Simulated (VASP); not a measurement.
# LiBe3H6 (P4_2/m) in VASP: further runs, part 3 of 3

VASP 6.6.1. Earlier steps stand in the parts before.

### Step 4. Relaxation of cell and atoms, PBE

File INCAR:

```
SYSTEM = LiBe3H6
PREC     = Accurate       ! precision mode
ENCUT    = 600            ! plane-wave cutoff, eV
EDIFF    = 1E-6           ! SCF threshold, eV
ISMEAR   = 0              ! smearing method
SIGMA    = 0.1            ! smearing width, eV
LREAL    = Auto         
LASPH    = .True.         ! aspherical terms in the spheres
NELM     = 100            ! most SCF steps
ALGO     = Normal         ! electronic algorithm
ISIF     = 3              ! what is computed and relaxed
LWAVE    = .False.        ! write WAVECAR
LCHARG   = .False.        ! write CHGCAR
GGA      = PE             ! functional
IBRION   = 2              ! ionic algorithm
NSW      = 100            ! ionic steps
EDIFFG   = -0.01          ! ionic threshold
```

File KPOINTS:

```
regular mesh
0
Gamma
  8 8 8
  0 0 0
```

File POSCAR:

```
LiBe3H6
1.0
    5.0676374706      0.0000000000      0.0000000000
    0.0000000000      5.0676374706      0.0000000000
    0.0000000000      0.0000000000      5.4857464521
Li Be H
2 6 12
Direct
    0.0000000000      0.5000000000      0.5000000000
    0.5000000000      0.0000000000      0.0000000000
    0.0000000000      0.0000000000      0.2500000000
    0.0000000000      0.0000000000      0.7500000000
    0.6436887049      0.2232626150      0.5000000000
    0.3563112951      0.7767373850      0.5000000000
    0.7767373850      0.6436887049      0.0000000000
    0.2232626150      0.3563112951      0.0000000000
    0.7814334989      0.2234151096      0.2686408748
    0.2185665011      0.7765848904      0.2686408748
    0.7765848904      0.7814334989      0.2313591252
    0.2234151096      0.2185665011      0.2313591252
    0.7814334989      0.2234151096      0.7313591252
    0.2185665011      0.7765848904      0.7313591252
    0.7765848904      0.7814334989      0.7686408748
    0.2234151096      0.2185665011      0.7686408748
    0.5000000000      0.0000000000      0.5000000000
    0.5000000000      0.5000000000      0.5000000000
    0.5000000000      0.5000000000      0.0000000000
    0.0000000000      0.5000000000      0.0000000000
```

Potentials or basis: VASP PAW PBE potentials, release 64 (Li_sv, Be, H).

Launch:

```sh
> cat potpaw_PBE.64/Li_sv/POTCAR potpaw_PBE.64/Be/POTCAR potpaw_PBE.64/H/POTCAR > POTCAR
> mpirun -np 1 vasp_std > vasp.out
```

OUTCAR:

```text
SYSTEM = LiBe3H6
   PREC = Accurate
   ENCUT = 600
   EDIFF = 1E-6
   ISMEAR = 0
   LREAL = Auto
   LASPH = .True.
   NELM = 100
   ISIF = 3
   GGA = PE
   IBRION = 2
   NSW = 100
   EDIFFG = -0.01

 ion  position               nearest neighbor table
   1  0.000  0.500  0.500-   5 2.29   6 2.29
   2  0.500  0.000  0.000-   7 2.29   8 2.29
   3  0.000  0.000  0.250-   9 1.59  10 1.59  11 1.59  12 1.59
   4  0.000  0.000  0.750-  13 1.59  14 1.59  15 1.59  16 1.59
   5  0.644  0.223  0.500-  17 1.35  13 1.45   9 1.45  18 1.58   1 2.29
   6  0.356  0.777  0.500-  17 1.35  14 1.45  10 1.45  18 1.58   1 2.29
   7  0.777  0.644  0.000-  20 1.35  15 1.45  11 1.45  19 1.58   2 2.29
   8  0.223  0.356  0.000-  20 1.35  16 1.45  12 1.45  19 1.58   2 2.29
   9  0.781  0.223  0.269-   5 1.45   3 1.59
  10  0.219  0.777  0.269-   6 1.45   3 1.59
  11  0.777  0.781  0.231-   7 1.45   3 1.59
  12  0.223  0.219  0.231-   8 1.45   3 1.59
  13  0.781  0.223  0.731-   5 1.45   4 1.59
  14  0.219  0.777  0.731-   6 1.45   4 1.59
  15  0.777  0.781  0.769-   7 1.45   4 1.59
  16  0.223  0.219  0.769-   8 1.45   4 1.59
  17  0.500  0.000  0.500-   5 1.35   6 1.35
  18  0.500  0.500  0.500-   5 1.58   6 1.58
  19  0.500  0.500  0.000-   7 1.58   8 1.58
  20  0.000  0.500  0.000-   7 1.35   8 1.35

  LATTYP: Found a simple tetragonal cell.
 ALAT       =     5.0676374706
 C/A-ratio  =     1.0825057009

  Lattice vectors:

 A1 = (   5.0676374706,   0.0000000000,   0.0000000000)
 A2 = (   0.0000000000,   5.0676374706,   0.0000000000)
 A3 = (   0.0000000000,   0.0000000000,   5.4857464521)

Analysis of symmetry for initial positions (statically):
=====================================================================
 Subroutine PRICEL returns:
 Original cell was already a primitive cell.

 Routine SETGRP: Setting up the symmetry group for a
 simple tetragonal supercell.

 Subroutine GETGRP returns: Found  8 space group operations
 (whereof  4 operations were pure point group operations)
 out of a pool of 16 trial point group operations.

[... 178 lines left out ...]
   LHFCALC =     F    Hartree Fock is set to
   AEXX    =    0.0000 exact exchange contribution
   IVDW    =     0    specifies the selected vdW correction
   LEPSILON=     F    determine dielectric tensor
   LRPA    =     F    only Hartree local field effects (RPA)
 conjugate gradient relaxation of ions
 non-spin polarized calculation
 Gauss-broadening in eV      SIGMA  =   0.10
  energy-cutoff  :      600.00
  volume of cell :      140.88
 maximum number of plane-waves:      4758
   NGX = 21   NGY = 21   NGZ = 21

--------------------------------------- Ionic step        1  -------------------------------------------

 number of electron      30.0000018 magnetization

 Free energy of the ion-electron system (eV)
  ---------------------------------------------------
  ext. energy  EPLUGINS =         0.00000000
  ---------------------------------------------------
  free energy    TOTEN  =       -65.32617407 eV

  energy without entropy =      -65.32177303  energy(sigma->0) =      -65.32397355

------------------------ aborting loop because EDIFF is reached ----------------------------------------

  FORCE on cell =-STRESS in cart. coord.  units (eV):
  Direction    XX          YY          ZZ          XY          YZ          ZX
  --------------------------------------------------------------------------------------
  -------------------------------------------------------------------------------------
  Total       -0.1577830     -0.1577830      0.1310222      0.0000000      0.0000000      0.0000000
  in kB       -1.7944196     -1.7944196      1.4900771      0.0000003      0.0000000      0.0000000
  external PRESSURE =      -0.6995874 kB  Pullay stress =       0.0000000 kB
[... 203 lines left out ...]
--------------------------------------- Ionic step        5  -------------------------------------------

 number of electron      30.0000018 magnetization

 Free energy of the ion-electron system (eV)
  ---------------------------------------------------
  ext. energy  EPLUGINS =         0.00000000
  ---------------------------------------------------
  free energy    TOTEN  =       -65.32704119 eV

  energy without entropy =      -65.32276696  energy(sigma->0) =      -65.32490407

 E-fermi :   3.2605     XC(G=0):  -8.9455

 val. band max:        3.2240285400   @ k =   0.5000   0.0000   0.3750
 cond. band min:       3.2714713242   @ k =   0.3750   0.0000   0.3750
 fundamental gap:      0.0474427842
 Fermi energy:         3.2604538160

 k-point     1 :       0.0000    0.0000    0.0000
  band No.  band energies     occupation
      1     -44.7307      2.00000
      2     -44.7307      2.00000
      3      -7.8857      2.00000
      4      -4.7987      2.00000
      5      -4.3547      2.00000
      6      -4.2448      2.00000
[... 685 lines left out ...]
     25       8.3259      0.00000
     26       8.7341      0.00000

 [... further k-points ...]

------------------------ aborting loop because EDIFF is reached ----------------------------------------

  FORCE on cell =-STRESS in cart. coord.  units (eV):
  Direction    XX          YY          ZZ          XY          YZ          ZX
  --------------------------------------------------------------------------------------
  -------------------------------------------------------------------------------------
  Total        0.0387902      0.0387902     -0.0677565      0.0000000      0.0000000      0.0000000
  in kB        0.4421064      0.4421064     -0.7722457      0.0000001      0.0000000      0.0000000
  external PRESSURE =       0.0373224 kB  Pullay stress =       0.0000000 kB
[... 35 lines left out ...]
  FREE ENERGIE OF THE ION-ELECTRON SYSTEM (eV)
  ---------------------------------------------------
  free  energy   TOTEN  =       -65.3270411878 eV

  energy  without entropy=      -65.3227669605  energy(sigma->0) =      -65.32490407

 reached required accuracy - stopping structural energy minimisation
```

OSZICAR:

```text
N       E                     dE             d eps       ncg     rms          rms(c)
DAV:   1     0.739257508459E+02    0.73926E+02   -0.12857E+04  4680   0.115E+03
DAV:   2    -0.549235659498E+02   -0.12885E+03   -0.12077E+03  5494   0.229E+02
DAV:   3    -0.677785576816E+02   -0.12855E+02   -0.12755E+02  7950   0.586E+01
[... 28 lines left out ...]
   4 F= -.65326912E+02 E0= -.65324757E+02  d E =-.154610E-03
       N       E                     dE             d eps       ncg     rms          rms(c)
DAV:   1    -0.653270383740E+02   -0.12656E-03   -0.82673E-03  4754   0.528E-01    0.309E-02
DAV:   2    -0.653270460559E+02   -0.76819E-05   -0.21459E-04  6954   0.827E-02    0.228E-02
DAV:   3    -0.653270410180E+02    0.50379E-05   -0.16334E-05  5778   0.234E-02    0.494E-03
DAV:   4    -0.653270411878E+02   -0.16973E-06   -0.31955E-06  5808   0.936E-03
   5 F= -.65327041E+02 E0= -.65324904E+02  d E =-.283898E-03
```

Run time: 14 min. Hardware: 1 thread of Intel Xeon 6975P-C (Granite Rapids), shared host; peak memory 0.44 GiB.

What came out:

| Property | Result |
| --- | --- |
| Free energy | -65.3270 eV |
| Relaxed volume | 7.03 Å³/atom |
| Relaxed cell | a = 5.062 Å, b = 5.062 Å, c = 5.487 Å, α = 90.00°, β = 90.00°, γ = 90.00° |
| Space group after relaxing (to 0.1 Å) | P4_2/m (No. 84) |
| Energy gained by relaxing | 0.0 meV/atom |
| Ionic steps | 5 |
| Pressure after relaxing | 0.0 GPa |
| Largest force after relaxing | 0.010 eV/Å |
| Band gap on the k mesh | zero (bands 15 and 16 overlap by 1.19 eV) |

Forces in eV/Å, atoms in the order of the input:
```
Li   0.000  0.000  0.000
Li   0.000  0.000  0.000
Be   0.000  0.000  0.000
Be   0.000  0.000  0.000
Be   0.000 -0.010  0.000
Be   0.000  0.010  0.000
Be   0.010  0.000  0.000
Be  -0.010  0.000  0.000
H   -0.005  0.003 -0.002
H    0.005 -0.003 -0.002
H   -0.003 -0.005  0.002
H    0.003  0.005  0.002
H   -0.005  0.003  0.002
H    0.005 -0.003  0.002
H   -0.003 -0.005 -0.002
H    0.003  0.005 -0.002
H    0.000  0.000  0.000
H    0.000  0.000  0.000
H    0.000  0.000  0.000
H    0.000  0.000  0.000
```

Stress tensor (GPa, compression positive):
```
 0.04  0.00  0.00
 0.00  0.04  0.00
 0.00  0.00 -0.08
```

Step by step:
| step | energy change (eV) | largest force (eV/Å) | pressure (GPa) | volume (Å³) |
| --- | --- | --- | --- | --- |
| 1 | 0.0000 | 0.0352 | -0.07 | 140.88 |
| 2 | -0.0005 | 0.0151 | -0.07 | 140.82 |
| 3 | -0.0006 | 0.0251 | -0.06 | 140.79 |
| 4 | -0.0007 | 0.0157 | -0.04 | 140.72 |
| 5 | -0.0009 | 0.0100 | 0.00 | 140.57 |

Final structure:
```
Li Be H
1.0
     5.06180    0.00000    0.00000
     0.00000    5.06180    0.00000
     0.00000    0.00000    5.48650
Li Be H
2 6 12
Direct
  0.00000 0.50000 0.50000
  0.50000 0.00000 0.00000
  0.00000 0.00000 0.25000
  0.00000 0.00000 0.75000
  0.64416 0.22284 0.50000
  0.35584 0.77716 0.50000
  0.77716 0.64416 0.00000
  0.22284 0.35584 0.00000
  0.78162 0.22330 0.26783
  0.21838 0.77670 0.26783
  0.77670 0.78162 0.23217
  0.22330 0.21838 0.23217
  0.78162 0.22330 0.73217
  0.21838 0.77670 0.73217
  0.77670 0.78162 0.76783
  0.22330 0.21838 0.76783
  0.50000 0.00000 0.50000
  0.50000 0.50000 0.50000
  0.50000 0.50000 0.00000
  0.00000 0.50000 0.00000
```

Caveat: the cutoff is under 1.25 times the usual one of these potentials, so pressure, stress and relaxed cells hold a basis-set (Pulay) error.

The gap in the log of VASP goes by the Fermi energy; the results here count the filled bands.